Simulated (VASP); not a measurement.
# SnSe (zincblende type) (F-43m) in VASP: single point with LDA

Aim: the single point of SnSe (zincblende type) with LDA.

All numbers are computed with VASP 6.6.1; they aren't measurements. Logs are shortened: lines on timing, memory, paths and dates and some standing lists are left out, and cuts for length are marked.

### Step 1. The cell of the first run

It takes space group F-43m (No. 216, cubic). The conventional cell has a = 6.107 Å, b = 6.107 Å, c = 6.107 Å, α = 90.00°, β = 90.00°, γ = 90.00°. Sn (site symmetry -43m) has 4 Se at 2.64 Å within 3.5 Å. Within 3.5 Å of Se (site symmetry -43m) lie 4 Sn at 2.64 Å.

### Step 2. Single point, LDA (28.48 Å³/atom)

INCAR

```
PREC = Accurate
ENCUT = 500
EDIFF = 1E-6
ISMEAR = -1
SIGMA = 0.08
LREAL = F
LASPH = T
NELM = 120
ALGO = Normal
ISIF = 2
LWAVE = F
LCHARG = F
NBANDS = 17
GGA_COMPAT = F
```

KPOINTS

```
regular mesh
0
Gamma
  11 11 11
```

POSCAR

```
SnSe
1.0
    0.0000000000      3.0536658424      3.0536658424
    3.0536658424      0.0000000000      3.0536658424
    3.0536658424      3.0536658424      0.0000000000
Sn Se
1 1
Direct
    0.0000000000      0.0000000000      0.0000000000
    0.2500000000      0.2500000000      0.2500000000
```

Potentials or basis: VASP PAW LDA potentials, release 64 (Sn_d, Se).

Started as:

```
> cat potpaw_LDA.64/Sn_d/POTCAR potpaw_LDA.64/Se/POTCAR > POTCAR
> mpirun -np 1 vasp_std > vasp.out
```

OUTCAR:

```text
PREC = Accurate
   ENCUT = 500
   EDIFF = 1E-6
   ISMEAR = -1
   LREAL = F
   LASPH = T
   NELM = 120
   ISIF = 2

 ion  position               nearest neighbor table
   1  0.000  0.000  0.000-   2 2.64   2 2.64   2 2.64   2 2.64
   2  0.250  0.250  0.250-   1 2.64   1 2.64   1 2.64   1 2.64

  LATTYP: Found a face centered cubic cell.
 ALAT       =     6.1073316848

  Lattice vectors:

 A1 = (   0.0000000000,   3.0536658424,   3.0536658424)
 A2 = (   3.0536658424,   0.0000000000,   3.0536658424)
 A3 = (   3.0536658424,   3.0536658424,   0.0000000000)

Analysis of symmetry for initial positions (statically):
=====================================================================
 Subroutine PRICEL returns:
 Original cell was already a primitive cell.

 Routine SETGRP: Setting up the symmetry group for a
 face centered cubic supercell.

 Subroutine GETGRP returns: Found 24 space group operations
 (whereof 24 operations were pure point group operations)
 out of a pool of 48 trial point group operations.

The static configuration has the point symmetry T_d .

Analysis of symmetry for dynamics (positions and initial velocities):
=====================================================================
 Subroutine PRICEL returns:
 Original cell was already a primitive cell.

 Routine SETGRP: Setting up the symmetry group for a
 face centered cubic supercell.

 Subroutine GETGRP returns: Found 24 space group operations
 (whereof 24 operations were pure point group operations)
 out of a pool of 48 trial point group operations.

The dynamic configuration has the point symmetry T_d .

 Subroutine INISYM returns: Found 24 space group operations
 (whereof 24 operations are pure point group operations),
 and found     1 'primitive' translations

----------------------------------------------------------------------------------------

                                     Primitive cell

  volume of cell :      56.9501

  direct lattice vectors                    reciprocal lattice vectors
     0.000000000  3.053665842  3.053665842    -0.163737627  0.163737627  0.163737627
     3.053665842  0.000000000  3.053665842     0.163737627 -0.163737627  0.163737627
     3.053665842  3.053665842  0.000000000     0.163737627  0.163737627 -0.163737627

  length of vectors
     4.318535649  4.318535649  4.318535649     0.283601890  0.283601890  0.283601890

  position of ions in fractional coordinates (direct lattice)
     0.000000000  0.000000000  0.000000000
     0.250000000  0.250000000  0.250000000

  ion indices of the primitive-cell ions
   primitive index   ion index
                 1           1
                 2           2

----------------------------------------------------------------------------------------

 KPOINTS: regular mesh

Automatic generation of k-mesh.
 Grid dimensions read from file:
 generate k-points for:   11   11   11

 Generating k-lattice:

  Cartesian coordinates                     Fractional coordinates (reciprocal lattice)
    -0.014885239  0.014885239  0.014885239     0.090909091  0.000000000  0.000000000
     0.014885239 -0.014885239  0.014885239     0.000000000  0.090909091  0.000000000
     0.014885239  0.014885239 -0.014885239     0.000000000  0.000000000  0.090909091

  Length of vectors
     0.025781990  0.025781990  0.025781990

  Shift w.r.t. Gamma in fractional coordinates (k-lattice)
     0.000000000  0.000000000  0.000000000

 Subroutine IBZKPT returns following result:
 ===========================================

 Found     56 irreducible k-points:

 Following reciprocal coordinates:
            Coordinates               Weight
  0.000000  0.000000  0.000000      1.000000
  0.090909  0.000000  0.000000      8.000000
  0.181818  0.000000  0.000000      8.000000
  0.272727  0.000000  0.000000      8.000000
  0.363636  0.000000  0.000000      8.000000
  0.454545  0.000000  0.000000      8.000000
[... 16 lines left out ...]
 -0.272727  0.181818  0.000000     24.000000
 -0.181818  0.181818  0.000000     12.000000
 [... further k-points ...]
   k-points           NKPTS =     56   k-points in BZ     NKDIM =     56   number of bands    NBANDS=     17
   number of dos      NEDOS =    301   number of ions     NIONS =      2
   total plane-waves  NPLWV =  32768
   dimension x,y,z NGX =    32 NGY =   32 NGZ =   32
   dimension x,y,z NGXF=    64 NGYF=   64 NGZF=   64
   ions per type =               1   1
   NGX,Y,Z   is equivalent  to a cutoff of  12.32, 12.32, 12.32 a.u.
   NGXF,Y,Z  is equivalent  to a cutoff of  24.64, 24.64, 24.64 a.u.
 SYSTEM =  unknown system
   PREC   = accura    normal or accurate (medium, high low for compatibility)
   ISTART =      0    job   : 0-new  1-cont  2-samecut
   ICHARG =      2    charge: 1-file 2-atom 10-const
   ISPIN  =      1    spin polarized calculation?
   LNONCOLLINEAR =      F non collinear calculations
   LSORBIT =      F    spin-orbit coupling
   LASPH  =      T    aspherical Exc in radial PAW
   ENCUT  =  500.0 eV  36.75 Ry    6.06 a.u.   7.87  7.87  7.87*2*pi/ulx,y,z
   NELM   =    120;   NELMIN=  2; NELMDL= -5     # of ELM steps
   EDIFF  = 0.1E-05   stopping-criterion for ELM
   LREAL  =      F    real-space projection
   EDIFFG = 0.1E-04   stopping-criterion for IOM
   NSW    =      0    number of steps for IOM
   IBRION =     -1    ionic relax: 0-MD 1-quasi-New 2-CG
   NFREE  =      0    steps in history (QN), initial steepest desc. (CG)
   ISIF   =      2    stress and relaxation
   ISYM   =      2    0-nonsym 1-usesym 2-fastsym
   POTIM  = 0.5000    time-step for ionic-motion
   TEBEG  =    0.0;   TEEND  =   0.0 temperature during run
   PSTRESS=    0.0 pullay stress
   NELECT =      20.0000    total number of electrons
   NUPDOWN=      -1.0000    fix difference up-down
   EMIN   =  10.00;   EMAX   =-10.00  energy-range for DOS
   EFERMI =   0.00;   METHOD = LEGACY
   ISMEAR =    -1;   SIGMA  =   0.08  broadening in eV -4-tet -1-fermi 0-gaus
   EFERMI_NEDOS =   21; number of points for ismear=-14 and -15
   IALGO  =     38    algorithm
   IMIX   =      4    mixing-type and parameters
     AMIX     =   0.40;   BMIX     =  1.00
     AMIX_MAG =   1.60;   BMIX_MAG =  1.00
  volume/ion in A,a.u.               =      28.48       192.16
  Fermi-wavevector in a.u.,A,eV,Ry     =   1.155012  2.182657 18.150902  1.334054
  Thomas-Fermi vector in A             =   2.291644
   LORBIT       =      0    0 simple, 1 ext, 2 COOP (PROOUT), +10 PAW based schemes
   GGA     = CA    functional components
   LHFCALC =     F    Hartree Fock is set to
   AEXX    =    0.0000 exact exchange contribution
   IVDW    =     0    specifies the selected vdW correction
   LEPSILON=     F    determine dielectric tensor
   LRPA    =     F    only Hartree local field effects (RPA)
 non-spin polarized calculation
  energy-cutoff  :      500.00
  volume of cell :       56.95
 maximum number of plane-waves:      1460
   NGX = 15   NGY = 15   NGZ = 15

 number of electron      19.9999988 magnetization

 Free energy of the ion-electron system (eV)
  ---------------------------------------------------
  ext. energy  EPLUGINS =         0.00000000
  ---------------------------------------------------
  free energy    TOTEN  =        -8.34755294 eV

  energy without entropy =       -8.33299889  energy(sigma->0) =       -8.34027592

 E-fermi :   5.5275     XC(G=0):  -9.4788

 val. band max:        5.5218262419   @ k =  -0.4545   0.3636   0.1818
 cond. band min:       5.6847587439   @ k =  -0.3636   0.3636   0.1818
 fundamental gap:      0.1629325019
 Fermi energy:         5.5275132405

 k-point     1 :       0.0000    0.0000    0.0000
  band No.  band energies     occupation
      1     -16.3032      2.00000
      2     -16.3032      2.00000
      3     -16.3032      2.00000
      4     -16.2464      2.00000
      5     -16.2464      2.00000
      6      -9.6328      2.00000
[... 9 lines left out ...]
     16      13.1549      0.00000
     17      14.2909      0.00000

 k-point     2 :       0.0909    0.0000    0.0000
  band No.  band energies     occupation
      1     -16.3049      2.00000
      2     -16.3022      2.00000
      3     -16.3022      2.00000
      4     -16.2463      2.00000
      5     -16.2463      2.00000
      6      -9.5742      2.00000
[... 9 lines left out ...]
     16      12.6666      0.00000
     17      13.9172      0.00000

 k-point     3 :       0.1818    0.0000    0.0000
  band No.  band energies     occupation
      1     -16.3093      2.00000
      2     -16.2995      2.00000
      3     -16.2995      2.00000
      4     -16.2461      2.00000
      5     -16.2461      2.00000
      6      -9.4079      2.00000
[... 9 lines left out ...]
     16      12.2137      0.00000
     17      13.6752      0.00000

 k-point     4 :       0.2727    0.0000    0.0000
  band No.  band energies     occupation
      1     -16.3151      2.00000
      2     -16.2963      2.00000
      3     -16.2963      2.00000
      4     -16.2457      2.00000
      5     -16.2457      2.00000
      6      -9.1655      2.00000
[... 9 lines left out ...]
     16      12.2367      0.00000
     17      14.6197      0.00000

 k-point     5 :       0.3636    0.0000    0.0000
  band No.  band energies     occupation
      1     -16.3204      2.00000
      2     -16.2936      2.00000
      3     -16.2936      2.00000
      4     -16.2449      2.00000
      5     -16.2449      2.00000
      6      -8.9098      2.00000
[... 9 lines left out ...]
     16      12.8067      0.00000
     17      15.1452      0.00000

 k-point     6 :       0.4545    0.0000    0.0000
  band No.  band energies     occupation
      1     -16.3236      2.00000
      2     -16.2922      2.00000
      3     -16.2922      2.00000
      4     -16.2443      2.00000
      5     -16.2443      2.00000
      6      -8.7375      2.00000
[... 9 lines left out ...]
     16      13.7167      0.00000
     17      14.2357      0.00000
[... 281 lines left out ...]
 k-point    21 :      -0.4545    0.1818    0.0000
  band No.  band energies     occupation
      1     -16.3278      2.00000
      2     -16.2896      2.00000
      3     -16.2875      2.00000
      4     -16.2470      2.00000
      5     -16.2435      2.00000
      6      -8.5897      2.00000
[... 9 lines left out ...]
     16      13.7104      0.00000
     17      14.7694      0.00000

 k-point    22 :      -0.3636    0.1818    0.0000
  band No.  band energies     occupation
      1     -16.3259      2.00000
      2     -16.2902      2.00000
      3     -16.2890      2.00000
      4     -16.2456      2.00000
      5     -16.2451      2.00000
      6      -8.6504      2.00000
[... 9 lines left out ...]
     16      13.8268      0.00000
     17      15.1599      0.00000

 k-point    23 :      -0.2727    0.1818    0.0000
  band No.  band energies     occupation
      1     -16.3223      2.00000
      2     -16.2919      2.00000
      3     -16.2914      2.00000
      4     -16.2466      2.00000
      5     -16.2447      2.00000
      6      -8.8441      2.00000
[... 9 lines left out ...]
     16      13.9494      0.00000
     17      15.0049      0.00000

 k-point    24 :      -0.1818    0.1818    0.0000
  band No.  band energies     occupation
      1     -16.3177      2.00000
      2     -16.2954      2.00000
      3     -16.2935      2.00000
      4     -16.2472      2.00000
      5     -16.2446      2.00000
      6      -9.0825      2.00000
[... 9 lines left out ...]
     16      13.3101      0.00000
     17      15.1724      0.00000

 [... further k-points ...]
[... 5 lines left out ...]
  --------------------------------------------------------------------------------------
  -------------------------------------------------------------------------------------
  Total        4.1050778      4.1050778      4.1050778      0.0000000      0.0000000      0.0000000
  in kB      115.4881564    115.4881564    115.4881564      0.0000000      0.0000000      0.0000000
  external PRESSURE =     115.4881564 kB  Pullay stress =       0.0000000 kB

 VOLUME and BASIS-vectors are now :
 -----------------------------------------------------------------------------
  energy-cutoff  :      500.00
  volume of cell :       56.95
      direct lattice vectors                 reciprocal lattice vectors
     0.000000000  3.053665842  3.053665842    -0.163737627  0.163737627  0.163737627
     3.053665842  0.000000000  3.053665842     0.163737627 -0.163737627  0.163737627
     3.053665842  3.053665842  0.000000000     0.163737627  0.163737627 -0.163737627

 POSITION                                       TOTAL-FORCE (eV/Angst)
 -----------------------------------------------------------------------------------
      0.00000      0.00000      0.00000         0.000000      0.000000      0.000000
      1.52683      1.52683      1.52683        -0.000000     -0.000000     -0.000000
 -----------------------------------------------------------------------------------
    total drift:                               -0.000000     -0.000000     -0.000000

  FREE ENERGIE OF THE ION-ELECTRON SYSTEM (eV)
  ---------------------------------------------------
  free  energy   TOTEN  =        -8.3475529410 eV

  energy  without entropy=       -8.3329988939  energy(sigma->0) =       -8.34027592
```

Run time: 54 s. Hardware: 1 thread of Intel Xeon 8481C, shared host; peak memory 0.18 GiB.

What came out:

```yaml
Free_energy: -8.3476 eV
Pressure: 11.5 GPa
Band_gap_on_the_k_mesh: zero (bands 10 and 11 overlap by 1.05 eV)
```

Caveat: the cell stands under pressure; spin-orbit coupling is left out, which moves the levels of the heavy elements.

The gap in the log of VASP goes by the Fermi energy; the results here count the filled bands.